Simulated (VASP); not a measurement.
# AlAu2 (I4/mmm) in VASP: notebook

AlAu2 is run at these levels: LDA; tasks: single point.

All numbers are computed with VASP 6.6.1; they aren't measurements. Logs are shortened: lines on timing, memory, paths and dates and some standing lists are left out, and cuts for length are marked.

## (1) The cell of the first run

The structure is tetragonal, space group I4/mmm (No. 139). The conventional cell has a = 3.221 Å, b = 3.221 Å, c = 9.113 Å, α = 90.00°, β = 90.00°, γ = 90.00°. Al (site symmetry 4/mmm) has 10 Au at 2.64 to 3.23 Å and 4 Al at 3.22 Å within 3.5 Å. Within 3.5 Å of Au (site symmetry 4mm) lie 5 Al at 2.64 to 3.23 Å and 9 Au at 2.65 to 3.22 Å.

## (2) Single point, LDA

INCAR

```
SYSTEM = AlAu2
PREC = Accurate
ENCUT = 520
EDIFF = 1E-7
ISMEAR = 0
SIGMA = 0.15
LREAL = .FALSE.
LASPH = .TRUE.
NELM = 60
ALGO = Fast
ISIF = 2
LWAVE = .FALSE.
LCHARG = .TRUE.
LELF = .TRUE.
LVHAR = .TRUE.
NBANDS = 20
```

KPOINTS

```
regular mesh
0
G
  16 16 16
  0 0 0
```

POSCAR

```
AlAu2
1.0
   -1.6104675783      1.6104675783      4.5566569661
    1.6104675783     -1.6104675783      4.5566569661
    1.6104675783      1.6104675783     -4.5566569661
Al Au
1 2
Direct
    0.0000000000      0.0000000000      0.0000000000
    0.6454920683      0.6454920683      0.0000000000
    0.3545079317      0.3545079317      0.0000000000
```

Potentials or basis: VASP PAW LDA potentials, release 64 (Al, Au).

Run with:

```sh
$ cat potpaw_LDA.64/Al/POTCAR potpaw_LDA.64/Au/POTCAR > POTCAR
$ mpirun -np 1 vasp_std > vasp.out
```

OUTCAR:

```text
SYSTEM = AlAu2
   PREC = Accurate
   ENCUT = 520
   EDIFF = 1E-7
   ISMEAR = 0
   LREAL = .FALSE.
   LASPH = .TRUE.
   NELM = 60
   ISIF = 2

 ion  position               nearest neighbor table
   1  0.000  0.000  0.000-   2 2.64   2 2.64   2 2.64   3 2.64   2 2.64   3 2.64   3 2.64   3 2.64
                             2 3.23   3 3.23
   2  0.645  0.645  0.000-   1 2.64   1 2.64   1 2.64   1 2.64   3 2.65   3 2.97   3 2.97   3 2.97
                             3 2.97   1 3.23
   3  0.355  0.355  0.000-   1 2.64   1 2.64   1 2.64   1 2.64   2 2.65   2 2.97   2 2.97   2 2.97
                             2 2.97   1 3.23

  LATTYP: Found a body centered tetragonal cell.
 ALAT       =     3.2209351566
 C/A-ratio  =     2.8294000000

  Lattice vectors:

 A1 = (  -1.6104675783,   1.6104675783,   4.5566569661)
 A2 = (   1.6104675783,  -1.6104675783,   4.5566569661)
 A3 = (   1.6104675783,   1.6104675783,  -4.5566569661)

Analysis of symmetry for initial positions (statically):
=====================================================================
 Subroutine PRICEL returns:
 Original cell was already a primitive cell.

 Routine SETGRP: Setting up the symmetry group for a
 body centered tetragonal supercell.

 Subroutine GETGRP returns: Found 16 space group operations
 (whereof 16 operations were pure point group operations)
 out of a pool of 16 trial point group operations.

The static configuration has the point symmetry D_4h.

Analysis of symmetry for dynamics (positions and initial velocities):
=====================================================================
 Subroutine PRICEL returns:
 Original cell was already a primitive cell.

 Routine SETGRP: Setting up the symmetry group for a
 body centered tetragonal supercell.

 Subroutine GETGRP returns: Found 16 space group operations
 (whereof 16 operations were pure point group operations)
 out of a pool of 16 trial point group operations.

The dynamic configuration has the point symmetry D_4h.

 Subroutine INISYM returns: Found 16 space group operations
 (whereof 16 operations are pure point group operations),
 and found     1 'primitive' translations

----------------------------------------------------------------------------------------

                                     Primitive cell

  volume of cell :      47.2727

  direct lattice vectors                    reciprocal lattice vectors
    -1.610467578  1.610467578  4.556656966     0.000000000  0.310468839  0.109729568
     1.610467578 -1.610467578  4.556656966     0.310468839  0.000000000  0.109729568
[... 88 lines left out ...]
   LREAL  =      F    real-space projection
   EDIFFG = 0.1E-05   stopping-criterion for IOM
   NSW    =      0    number of steps for IOM
   IBRION =     -1    ionic relax: 0-MD 1-quasi-New 2-CG
   NFREE  =      0    steps in history (QN), initial steepest desc. (CG)
   ISIF   =      2    stress and relaxation
   ISYM   =      2    0-nonsym 1-usesym 2-fastsym
   POTIM  = 0.5000    time-step for ionic-motion
   TEBEG  =    0.0;   TEEND  =   0.0 temperature during run
   PSTRESS=    0.0 pullay stress
   NELECT =      25.0000    total number of electrons
   NUPDOWN=      -1.0000    fix difference up-down
   EMIN   =  10.00;   EMAX   =-10.00  energy-range for DOS
   EFERMI =   0.00;   METHOD = LEGACY
   ISMEAR =     0;   SIGMA  =   0.15  broadening in eV -4-tet -1-fermi 0-gaus
   EFERMI_NEDOS =   21; number of points for ismear=-14 and -15
   IALGO  =     68    algorithm
   IMIX   =      4    mixing-type and parameters
     AMIX     =   0.40;   BMIX     =  1.00
     AMIX_MAG =   1.60;   BMIX_MAG =  1.00
  volume/ion in A,a.u.               =      15.76       106.34
  Fermi-wavevector in a.u.,A,eV,Ry     =   1.323888  2.501786 23.846668  1.752681
  Thomas-Fermi vector in A             =   2.453463
   LORBIT       =      0    0 simple, 1 ext, 2 COOP (PROOUT), +10 PAW based schemes
   GGA     = CA    functional components
   LHFCALC =     F    Hartree Fock is set to
   AEXX    =    0.0000 exact exchange contribution
   IVDW    =     0    specifies the selected vdW correction
   LEPSILON=     F    determine dielectric tensor
   LRPA    =     F    only Hartree local field effects (RPA)
 non-spin polarized calculation
 RMM-DIIS sequential band-by-band and
 Gauss-broadening in eV      SIGMA  =   0.15
  energy-cutoff  :      520.00
  volume of cell :       47.27
 maximum number of plane-waves:      1299
 NGX is ok and might be reduce to    40

 number of electron      25.0000000 magnetization

 Free energy of the ion-electron system (eV)
  ---------------------------------------------------
  ext. energy  EPLUGINS =         0.00000000
  ---------------------------------------------------
  free energy    TOTEN  =       -14.05269209 eV

  energy without entropy =      -14.04580286  energy(sigma->0) =      -14.04924748

 E-fermi :  10.3433     XC(G=0): -12.4702

 val. band max:       10.3184467203   @ k =  -0.3125  -0.3750   0.0625
 cond. band min:      10.3442526761   @ k =   0.3125   0.1875   0.0000
 fundamental gap:      0.0258059558
 Fermi energy:        10.3432559439

 k-point     1 :       0.0000    0.0000    0.0000
  band No.  band energies     occupation
      1      -1.2515      2.00000
      2       2.9566      2.00000
      3       3.7110      2.00000
      4       4.2173      2.00000
      5       4.2866      2.00000
      6       4.9988      2.00000
[... 541 lines left out ...]
     19      19.3452      0.00000
     20      21.4129      0.00000

 [... further k-points ...]

------------------------ aborting loop because EDIFF is reached ----------------------------------------

  FORCE on cell =-STRESS in cart. coord.  units (eV):
  Direction    XX          YY          ZZ          XY          YZ          ZX
  --------------------------------------------------------------------------------------
  -------------------------------------------------------------------------------------
  Total        0.5056655      0.5056655      0.6422610      0.0000000      0.0000000      0.0000000
  in kB       17.1381355     17.1381355     21.7676629      0.0000000      0.0000000      0.0000000
  external PRESSURE =      18.6813113 kB  Pullay stress =       0.0000000 kB

 VOLUME and BASIS-vectors are now :
 -----------------------------------------------------------------------------
  energy-cutoff  :      520.00
  volume of cell :       47.27
      direct lattice vectors                 reciprocal lattice vectors
    -1.610467578  1.610467578  4.556656966     0.000000000  0.310468839  0.109729568
     1.610467578 -1.610467578  4.556656966     0.310468839  0.000000000  0.109729568
     1.610467578  1.610467578 -4.556656966     0.310468839  0.310468839  0.000000000

 POSITION                                       TOTAL-FORCE (eV/Angst)
 -----------------------------------------------------------------------------------
      0.00000      0.00000      0.00000        -0.000000     -0.000000      0.000000
      0.00000      0.00000      5.88257         0.000000      0.000000      1.365515
      0.00000      0.00000      3.23074         0.000000      0.000000     -1.365515
 -----------------------------------------------------------------------------------
    total drift:                               -0.000000      0.000000     -0.000000

  FREE ENERGIE OF THE ION-ELECTRON SYSTEM (eV)
  ---------------------------------------------------
  free  energy   TOTEN  =       -14.0526920881 eV

  energy  without entropy=      -14.0458028630  energy(sigma->0) =      -14.04924748
```

OSZICAR:

```text
N       E                     dE             d eps       ncg     rms          rms(c)
DAV:   1     0.126986480707E+03    0.12699E+03   -0.11862E+04 14120   0.112E+03
DAV:   2    -0.124302200039E+02   -0.13942E+03   -0.13324E+03 15320   0.250E+02
DAV:   3    -0.155971755106E+02   -0.31670E+01   -0.31493E+01 16428   0.366E+01
DAV:   4    -0.156148049676E+02   -0.17629E-01   -0.17627E-01 15192   0.309E+00
DAV:   5    -0.156149759560E+02   -0.17099E-03   -0.17099E-03 16084   0.319E-01    0.137E+01
RMM:   6    -0.141362840017E+02    0.14787E+01   -0.35870E+00 13984   0.121E+01    0.787E+00
RMM:   7    -0.140786910194E+02    0.57593E-01   -0.14984E-01 14653   0.254E+00    0.416E+00
RMM:   8    -0.140529153751E+02    0.25776E-01   -0.21566E-02 14424   0.943E-01    0.302E-01
RMM:   9    -0.140527813357E+02    0.13404E-03   -0.34351E-03 15238   0.374E-01    0.150E-01
RMM:  10    -0.140526939160E+02    0.87420E-04   -0.45131E-04 15308   0.146E-01    0.430E-02
RMM:  11    -0.140526912190E+02    0.26970E-05   -0.75074E-05 15299   0.597E-02    0.211E-02
RMM:  12    -0.140526923671E+02   -0.11481E-05   -0.18257E-05 15613   0.284E-02    0.114E-02
RMM:  13    -0.140526919920E+02    0.37504E-06   -0.45406E-06 15292   0.124E-02    0.524E-03
RMM:  14    -0.140526920881E+02   -0.96126E-07   -0.96246E-07 14241   0.596E-03
   1 F= -.14052692E+02 E0= -.14049247E+02  d E =-.688923E-02
```

It took 25 min on 1 thread of Intel Xeon 8259CL, shared host; peak memory 0.4 GiB.

What came out:

* Free energy: -14.0527 eV
* Pressure: 1.9 GPa
* Largest force: 1.366 eV/Å
* Band gap on the k mesh: zero (an odd number of electrons rules out a gap without spin polarisation)

Forces on the atoms (eV/Å):
```
Al   0.000  0.000  0.000
Au   0.000  0.000  1.366
Au   0.000  0.000 -1.366
```

Levels at points of the mesh, in eV from the Fermi level:
```csv
k point,band 10,band 11,band 12,band 13,band 14,band 15
"(0.00, 0.00, 0.00)",-5.01,-4.05,-2.37,0.41,5.74,5.74
"(0.50, 0.00, 0.00)",-3.89,-3.31,-3.25,-2.40,1.27,6.45
"(0.50, 0.50, 0.00)",-3.40,-2.93,-1.23,0.80,1.34,1.57
"(0.50, 0.50, 0.50)",-3.67,-3.67,-3.38,3.20,3.20,5.72
```

Caveat: spin-orbit coupling is left out, which moves the levels of the heavy elements; forces of over 1 eV/Å act on the atoms, so gaps and moduli don't describe the material at rest.

(Part 1 of 2 ends here.)

The gap in the log of VASP goes by the Fermi energy; the results here count the filled bands.